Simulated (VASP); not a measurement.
# SiGe (P1) in VASP: notebook, part 2 of 2

VASP 6.6.1. Earlier steps stand in the parts before.

### Step 3. Single point, PBE

Contents of INCAR:

```
SYSTEM = SiGe
PREC = Accurate ; ENCUT = 520
EDIFF = 1E-6 ; ISMEAR = -1
SIGMA = 0.086 ; LREAL = Auto
LASPH = .True. ; NELM = 80
ALGO = Normal ; ISIF = 2
LWAVE = .False. ; LCHARG = .True.
GGA = PE ; LELF = .True.
LVHAR = .True. ; NBANDS = 86
```

Contents of KPOINTS:

```
regular mesh
0
Gamma
  3 3 3
  0 0 0
```

Contents of POSCAR:

```
SiGe
1.0
    7.3724875181     -0.0000000001      0.0000000000
   -3.6862437590      6.3847614798      0.0000000000
    0.0000000000      0.0000000000      6.1306785651
Ge Si
8 8
Direct
   -0.0239464022     -0.0179696611     -0.0066835995
    0.0246545867      0.0174919612      0.5124095101
   -0.0298597164      0.4666670806     -0.0220182805
    0.0241829580      0.5085267492      0.5052163422
    0.5075524521      0.0060221514     -0.0354911773
    0.4859648379      0.0035287144      0.5024840183
    0.5347447212      0.5470500364      0.0094276677
    0.5078054496      0.5082073951      0.4979957712
    0.1283216638      0.3201198677      0.2414251513
    0.3389120600      0.1803727522      0.8131140700
    0.1676568062      0.8114511429      0.2553316054
    0.3272971566      0.6446012139      0.7815855862
    0.6438276499      0.2995695307      0.2494286699
    0.8457877772      0.1698018013      0.7264368785
    0.6434770855      0.8201206915      0.2827961019
    0.8242958954      0.6517499539      0.7446867344
```

Potentials or basis: VASP PAW PBE potentials, release 64 (Ge_d, Si).

On the command line:

```sh
> cat potpaw_PBE.64/Ge_d/POTCAR potpaw_PBE.64/Si/POTCAR > POTCAR
> mpirun -np 1 vasp_std > vasp.out
```

OUTCAR:

```text
SYSTEM = SiGe
   PREC = Accurate
   ENCUT = 520
   EDIFF = 1E-6
   ISMEAR = -1
   LREAL = Auto
   LASPH = .True.
   NELM = 80
   ISIF = 2
   GGA = PE

 ion  position               nearest neighbor table
   1  0.976  0.982  0.993-  10 2.57  16 2.60  14 2.62   9 2.64  15 2.77  11 2.82
   2  0.025  0.017  0.512-  14 2.49   9 2.57  10 2.73  16 2.74  11 2.74  15 2.81
   3  0.970  0.467  0.978-  14 2.45   9 2.53  16 2.56  12 2.58  13 2.67  11 2.79
   4  0.024  0.509  0.505-  11 2.47   9 2.49  14 2.55  12 2.57  16 2.65  13 2.89
   5  0.508  0.006  0.965-  10 2.38  13 2.56  12 2.57  14 2.61  11 2.81   6 2.84  15 2.84
   6  0.486  0.004  0.502-  13 2.45  11 2.55  15 2.56  14 2.68  10 2.81   5 2.84  12 2.86
   7  0.535  0.547  0.009-  15 2.43  12 2.43  16 2.48  10 2.63  13 2.76   9 2.96
   8  0.508  0.508  0.498-  15 2.39  16 2.53  12 2.67  13 2.69  10 2.85   9 2.89
   9  0.128  0.320  0.241-   4 2.49   3 2.53   2 2.57   1 2.64   8 2.89   7 2.96
  10  0.339  0.180  0.813-   5 2.38   1 2.57   7 2.63   2 2.73   6 2.81   8 2.85
  11  0.168  0.811  0.255-   4 2.47   6 2.55   2 2.74   3 2.79   5 2.81   1 2.82
  12  0.327  0.645  0.782-   7 2.43   5 2.57   4 2.57   3 2.58   8 2.67   6 2.86
  13  0.644  0.300  0.249-   6 2.45   5 2.56   3 2.67   8 2.69   7 2.76   4 2.89
  14  0.846  0.170  0.726-   3 2.45   2 2.49   4 2.55   5 2.61   1 2.62   6 2.68
  15  0.643  0.820  0.283-   8 2.39   7 2.43   6 2.56   1 2.77   2 2.81   5 2.84
  16  0.824  0.652  0.745-   7 2.48   8 2.53   3 2.56   1 2.60   4 2.65   2 2.74

  LATTYP: Found a hexagonal cell.
 ALAT       =     7.3724875181
 C/A-ratio  =     0.8315617422

  Lattice vectors:

 A1 = (   7.3724875181,  -0.0000000001,   0.0000000000)
 A2 = (  -3.6862437590,   6.3847614798,   0.0000000000)
 A3 = (   0.0000000000,   0.0000000000,   6.1306785651)

Analysis of symmetry for initial positions (statically):
=====================================================================
 Subroutine PRICEL returns:
 Original cell was already a primitive cell.

 Routine SETGRP: Setting up the symmetry group for a
 hexagonal supercell.

 Subroutine GETGRP returns: Found  1 space group operations
[... 159 lines left out ...]
   GGA     = PE    functional components
   LHFCALC =     F    Hartree Fock is set to
   AEXX    =    0.0000 exact exchange contribution
   IVDW    =     0    specifies the selected vdW correction
   LEPSILON=     F    determine dielectric tensor
   LRPA    =     F    only Hartree local field effects (RPA)
 non-spin polarized calculation
  energy-cutoff  :      520.00
  volume of cell :      288.58
 maximum number of plane-waves:      7794
   NGX = 27   NGY = 27   NGZ = 23

 number of electron     144.0000010 magnetization

 Free energy of the ion-electron system (eV)
  ---------------------------------------------------
  ext. energy  EPLUGINS =         0.00000000
  ---------------------------------------------------
  free energy    TOTEN  =       -72.06263337 eV

  energy without entropy =      -71.92220727  energy(sigma->0) =      -71.99242032

 E-fermi :   7.0758     XC(G=0): -10.7637

 val. band max:        7.0543795716   @ k =   0.0000   0.0000   0.3333
 cond. band min:       7.1164249773   @ k =  -0.3333   0.0000   0.3333
 fundamental gap:      0.0620454057
 Fermi energy:         7.0757891230

 k-point     1 :       0.0000    0.0000    0.0000
  band No.  band energies     occupation
      1     -17.5414      2.00000
      2     -17.5375      2.00000
      3     -17.5241      2.00000
      4     -17.5212      2.00000
      5     -17.5190      2.00000
      6     -17.5172      2.00000
[... 1207 lines left out ...]
     83      10.6015      0.00000
     84      10.6193      0.00000
 [bands above 84 left out]

------------------------ aborting loop because EDIFF is reached ----------------------------------------

  FORCE on cell =-STRESS in cart. coord.  units (eV):
  Direction    XX          YY          ZZ          XY          YZ          ZX
  --------------------------------------------------------------------------------------
  -------------------------------------------------------------------------------------
  Total        4.6001000      7.0102256      8.4839507     -1.4661205     -1.2912863      0.6720907
  in kB       25.5393937     38.9202218     47.1022280     -8.1397861     -7.1691198      3.7313950
  external PRESSURE =      37.1872812 kB  Pullay stress =       0.0000000 kB

 VOLUME and BASIS-vectors are now :
 -----------------------------------------------------------------------------
  energy-cutoff  :      520.00
  volume of cell :      288.58
      direct lattice vectors                 reciprocal lattice vectors
     7.372487518 -0.000000000  0.000000000     0.135639429  0.078311461  0.000000000
    -3.686243759  6.384761480  0.000000000     0.000000000  0.156622922  0.000000000
     0.000000000  0.000000000  6.130678565     0.000000000  0.000000000  0.163114081

 POSITION                                       TOTAL-FORCE (eV/Angst)
 -----------------------------------------------------------------------------------
      3.57594      6.27003      6.08970         0.261430     -0.092683      0.431380
      0.11729      0.11168      3.14142         0.340419     -0.562409     -0.304892
      5.43210      2.97956      5.99569        -0.194274      0.498998      0.579616
     -1.69626      3.24682      3.09732        -0.397312     -0.041235     -0.160934
      3.71972      0.03845      5.91309         0.450448     -0.674733      0.523875
      3.56976      0.02253      3.08057         0.068396     -0.355359      0.155133
[... 8 lines left out ...]
      1.72086      5.23627      1.73373         0.236829      1.393947     -0.055043
      3.67460      4.16127      4.56544         0.386230      0.400211     -0.203803
 -----------------------------------------------------------------------------------
    total drift:                                0.002501     -0.000171     -0.003685

  FREE ENERGIE OF THE ION-ELECTRON SYSTEM (eV)
  ---------------------------------------------------
  free  energy   TOTEN  =       -72.0626333719 eV

  energy  without entropy=      -71.9222072709  energy(sigma->0) =      -71.99242032
```

Wall time 9 min (1 thread of AMD EPYC 9755, shared host); peak memory 0.46 GiB.

What came out:

* Free energy: -72.0626 eV
* Pressure: 3.7 GPa
* Largest force: 1.415 eV/Å
* Band gap on the k mesh: zero (bands 72 and 73 overlap by 0.93 eV)

Forces in eV/Å, atoms in the order of the input:
```
Ge   0.261 -0.093  0.431
Ge   0.340 -0.562 -0.305
Ge  -0.194  0.499  0.580
Ge  -0.397 -0.041 -0.161
Ge   0.450 -0.675  0.524
Ge   0.068 -0.355  0.155
Ge  -0.025 -1.246  0.118
Ge  -0.141 -1.141  0.414
Si   0.925  0.092  0.077
Si  -0.751  0.482 -0.714
Si  -0.398  0.486 -0.391
Si  -0.361  0.372 -0.479
Si   0.064  1.000 -0.013
Si  -0.466 -0.613  0.022
Si   0.237  1.394 -0.055
Si   0.386  0.400 -0.204
```

Stress tensor (GPa, compression positive):
```
 2.55 -0.81  0.37
-0.81  3.89 -0.72
 0.37 -0.72  4.71
```

Caveat: the cell stands under pressure; the atoms stand as in a frame of molecular dynamics; forces of over 1 eV/Å act on the atoms, so gaps and moduli don't describe the material at rest.

The gap in the log of VASP goes by the Fermi energy; the results here count the filled bands.